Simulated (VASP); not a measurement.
A run of VASP 6.6.1 is set up as follows.

The input INCAR:

```
SYSTEM = ReP4Au3
PREC     = Accurate       ! precision mode
ENCUT    = 600            ! plane-wave cutoff, eV
EDIFF    = 1E-6           ! SCF threshold, eV
ISMEAR   = 0              ! smearing method
SIGMA    = 0.2            ! smearing width, eV
LREAL    = .FALSE.        ! projectors in reciprocal space
LASPH    = .TRUE.         ! aspherical terms in the spheres
NELM     = 120            ! most SCF steps
ALGO     = Normal         ! electronic algorithm
ISIF     = 2              ! what is computed and relaxed
LWAVE    = .FALSE.        ! write WAVECAR
LCHARG   = .TRUE.         ! write CHGCAR
GGA      = PE             ! functional
LELF     = .TRUE.         ! ELF
LVHAR    = .TRUE.       
NBANDS   = 40             ! bands
GGA_COMPAT= .FALSE.
```

Contents of KPOINTS:

```
regular mesh
0
G
  3 3 3
  0 0 0
```

POSCAR

```
ReP4Au3
1.0
    5.1852216065      0.0000000000      0.0000000000
    0.0000000000      5.1852216065      0.0000000000
    0.0000000000      0.0000000000      5.1852216065
Re P Au
1 4 3
Direct
    0.5000000000      0.5000000000      0.5000000000
    0.5000000000      0.0000000000      0.0000000000
    0.0000000000      0.5000000000      0.0000000000
    0.0000000000      0.0000000000      0.5000000000
    0.0000000000      0.0000000000      0.0000000000
    0.0000000000      0.5000000000      0.5000000000
    0.5000000000      0.0000000000      0.5000000000
    0.5000000000      0.5000000000      0.0000000000
```

Potentials or basis: VASP PAW PBE potentials, release 64 (Re, P, Au).

Command:

```console
$ cat potpaw_PBE.64/Re/POTCAR potpaw_PBE.64/P/POTCAR potpaw_PBE.64/Au/POTCAR > POTCAR
$ mpirun -np 1 vasp_std > vasp.out
```

(1) Predict the pressure.

(2) Estimate the band gap on the k mesh.

Answers

(1) -0.3 GPa.

(2) zero (bands 30 and 31 overlap by 0.85 eV).

Caveat: the k points lie up to 0.40 Å⁻¹ apart, too coarse for converged energies and pressures of a metal; spin-orbit coupling is left out, which moves the levels of the heavy elements.

The PBE single point behind this (8 atoms in its input) took 47 s (wall time) on one MPI rank of Intel Xeon 8481C. The host was shared, so the time is rough.
